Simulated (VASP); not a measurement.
# Br: single point with PBE

The system is Br.

```xyz
1
Lattice="3.0891 0.0000 0.0000 0.0000 3.0891 0.0000 0.0000 0.0000 3.0891" Properties=species:S:1:pos:R:3 pbc="T T T"
Br    0.0000    0.0000    0.0000
```

- Program: VASP 6.6.1
- Task: single point
- Functional: PBE
- Potentials or basis: VASP PAW PBE potentials, release 64 (Br)
- Cutoff: 520 eV
- k mesh: 14 × 14 × 14
- Occupations: fermi-dirac, width 0.05 eV
- Spin: no spin polarisation

| Item | Value |
| --- | --- |
| Pressure | 0.3 GPa |
| Band gap on the k mesh | zero (an odd number of electrons rules out a gap without spin polarisation) |

Levels at points of the mesh, in eV from the Fermi level:
```tsv
k point	band 1	band 2	band 3	band 4	band 5	band 6	band 7	band 8	band 9
(0.00, 0.00, 0.00)	-15.67	-0.14	-0.14	-0.14	6.46	8.89	8.89	19.72	19.72
(0.50, 0.00, 0.00)	-14.76	-4.96	0.50	0.50	9.73	10.45	11.66	13.53	13.53
(0.50, 0.50, 0.00)	-13.91	-3.90	-3.90	1.07	5.35	11.93	15.07	15.07	15.87
(0.50, 0.50, 0.50)	-13.09	-2.99	-2.99	-2.99	7.58	7.58	7.58	11.66	24.38
```

Wall time 15 s on 1 thread of Intel Xeon 8481C, on a shared host, peak memory 0.16 GiB.

Caveat: an odd number of electrons without spin polarisation forces a metal; a magnetic or distorted state may lie lower.
